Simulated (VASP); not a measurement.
A run of VASP 6.6.1 is set up as follows.

Contents of POSCAR:

```
BP
1.0
    0.0000000000      2.3590482957      2.3590482957
    2.3590482957      0.0000000000      2.3590482957
    2.3590482957      2.3590482957      0.0000000000
B P
1 1
Direct
    0.0000000000      0.0000000000      0.0000000000
    0.2500000000      0.2500000000      0.2500000000
```

INCAR.step1

```
PREC = Accurate
ENCUT = 520
EDIFF = 1E-5
ISMEAR = 0
SIGMA = 0.01
LREAL = F
LASPH = T
NELM = 80
ALGO = Normal
ISIF = 2
LWAVE = T
LCHARG = F
GGA = PE
NBANDS = 11
```

The input INCAR.step2:

```
PREC = Accurate
ENCUT = 520
EDIFF = 1E-6
ISMEAR = 0
SIGMA = 0.01
LREAL = F
LASPH = T
NELM = 80
ALGO = Normal
ISIF = 2
LWAVE = F
LCHARG = F
GGA = PE
LHFCALC = T
HFSCREEN = 0.2079
PRECFOCK = Normal
ISTART = 1
NBANDS = 11
```

Contents of KPOINTS:

```
Automatic mesh
0
Gamma
  6 6 6
```

Potentials or basis: VASP PAW PBE potentials, release 64 (B, P).

The run is started by

```bash
$ cat potpaw_PBE.64/B/POTCAR potpaw_PBE.64/P/POTCAR > POTCAR
$ cp INCAR.step1 INCAR
$ mpirun -np 1 vasp_std > vasp.out
$ cp INCAR.step2 INCAR
$ mpirun -np 1 vasp_std > vasp.out
```

(1) What does it give for the band gap on the k mesh?

(2) Predict the pressure.

Answers

(1) 2.23 eV (least direct gap 4.18 eV).

(2) -17.7 GPa.

Caveat: the cell differs from its parent crystal (strain +4.0%); the cell stands under tension; the PAW data sets were made with another functional, which shifts forces and pressure a little.

Run time: the HSE06 single point behind this (2 atoms in its input) took 13 min of wall time on one MPI rank of Intel Xeon Platinum 8175M (Skylake/Cascade Lake). The host was shared, so the time is rough.
